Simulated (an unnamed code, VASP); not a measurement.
**One calculation of CdBiO4, two programs**

File INCAR:

```
  ALGO = Fast
  EDIFF = 1E-6
  ENCUT = 520
  GGA = PE
  ISIF = 2
  ISMEAR = 0
  LASPH = True
  LCHARG = True
  LELF = True
  LREAL = False
  LVHAR = True
  LWAVE = False
  NBANDS = 34
  NELM = 100
  PREC = Accurate
  SIGMA = 0.1
```

The input KPOINTS:

```
k-points
0
Gamma
  6 6 2
```

File POSCAR:

```
CdBiO4
1.0
    3.0058812500      0.0000000000      0.0000000000
    0.0000000000      3.0058812500      0.0000000000
    0.0000000000      0.0000000000     10.5127610000
Cd Bi O
1 1 4
Direct
    0.0000000000      0.0000000000      0.0000000000
    0.5000000000      0.5000000000      0.5000000000
    0.5000000000      0.5000000000      0.1703388400
    0.0000000000      0.0000000000      0.6526067300
    0.0000000000      0.0000000000      0.3473932700
    0.5000000000      0.5000000000      0.8296611600
```

Input for the unnamed code:

```yaml
crystal:
  lattice:
    - [3.00588125, 0.0, 0.0]
    - [0.0, 3.00588125, 0.0]
    - [0.0, 0.0, 10.512761]
  atoms:
    - { symbol: Cd, position: [0.0, 0.0, 0.0] }
    - { symbol: Bi, position: [0.5, 0.5, 0.5] }
    - { symbol: O, position: [0.5, 0.5, 0.17033884] }
    - { symbol: O, position: [0.0, 0.0, 0.65260673] }
    - { symbol: O, position: [0.0, 0.0, 0.34739327] }
    - { symbol: O, position: [0.5, 0.5, 0.82966116] }
basis:
  ecutwfc: 420
kpoints:
  mp_grid: { grid: [6, 6, 2] }
hamiltonian:
  xc: pbe
scf:
  occupations: { method: gaussian, width: 0.1 }
  lower_state_search: "off"
output:
  forces: true
  stress: true
  eigenvalues: true
```

Change from the starting cell: species swapped into the Hf4AgPd type (P4/mmm, No. 123).

Alike in both runs: task single point; functional PBE; k mesh 6 × 6 × 2; occupations gaussian, width 0.1 eV; no spin polarisation.

|  | VASP | unnamed code |
| --- | --- | --- |
| version | VASP 6.6.1 | unnamed code |
| potentials or method | VASP PAW PBE potentials, release 64 (Cd, Bi_d, O) | scalar-relativistic, plane waves, PAW |
| plane-wave cutoff (eV) | 520 | 420 |
| valence electrons in the cell | 51 | 59 |

VASP gave:

* gap on the k mesh at the Fermi level (eV): none
* pressure (GPa): -11.7
* traceless stress, the component that is largest in VASP (GPa): -17.66
* rms of the force components (eV/Å): 1.062

Q: Which values does the unnamed code return?

A: gap on the k mesh at the Fermi level (eV): none; pressure (GPa): -11.7; traceless stress, the component that is largest in VASP (GPa): -17.63; rms of the force components (eV/Å): 1.073.

Atom by atom the forces differ by 0.011 eV/Å (rms over components). A gap of «none» marks a metal or a gap that the smearing closes. VASP's potentials hold 51 valence electrons a cell and the unnamed code's 59, so a difference there can come from the potentials and not from the codes.

Spin-orbit coupling is off throughout.

How long it took:

- unnamed code: 4 s of wall time on 1 thread of an Arm Neoverse V2, started by `dft run input.yaml --threads 1 --pin off --max-ram 2560MiB --backend cpu --events-out ev --progress --plain --runs-dir out`.

Each time is that of a single run on a shared host, so it is rough. A time includes anything else that the run computed. The unnamed code was a development build.
